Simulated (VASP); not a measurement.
Input of a VASP 6.6.1 run:

Contents of POSCAR:

```
Al
1.0
    0.0000000000      1.9964966666      1.9964966666
    1.9964966666      0.0000000000      1.9964966666
    1.9964966666      1.9964966666      0.0000000000
Al
1
Direct
    0.0000000000      0.0000000000      0.0000000000
```

INCAR.step1

```
SYSTEM = Al
PREC = Accurate
ENCUT = 520
ISMEAR = 1
SIGMA = 0.4
LREAL = .False.
LASPH = .True.
NELM = 100
NBANDS = 8
GGA = PE
ALGO = Normal
EDIFF = 1E-4
LWAVE = .True.
LCHARG = .False.
```

The input INCAR.step2:

```
SYSTEM = Al
PREC = Accurate
ENCUT = 520
EDIFF = 1E-7
ISMEAR = 1
SIGMA = 0.4
LREAL = .False.
LASPH = .True.
NELM = 100
ALGO = Normal
ISIF = 2
LWAVE = .False.
LCHARG = .False.
METAGGA = R2SCAN
LMIXTAU = .True.
NBANDS = 8
ISTART = 1
```

The input KPOINTS:

```
Automatic mesh
0
Gamma
  40 40 40
  0 0 0
```

Potentials or basis: VASP PAW PBE potentials, release 64 (Al).

Run with:

```bash
$ cat potpaw_PBE.64/Al/POTCAR > POTCAR
$ cp INCAR.step1 INCAR
$ mpirun -np 1 vasp_std > vasp.out
$ cp INCAR.step2 INCAR
$ mpirun -np 1 vasp_std > vasp.out
```

(1) Predict the pressure.

(2) What does it give for the band gap on the k mesh?

## Answers

(1) -0.3 GPa.

(2) zero (an odd number of electrons rules out a gap without spin polarisation).

Caveat: the PAW data sets were made with another functional, which shifts forces and pressure a little.

Time and hardware: the r2SCAN single point behind this took 11 min of wall time on one MPI rank of Intel Xeon Platinum 8259CL (Skylake/Cascade Lake). The host was shared, so the time is rough.
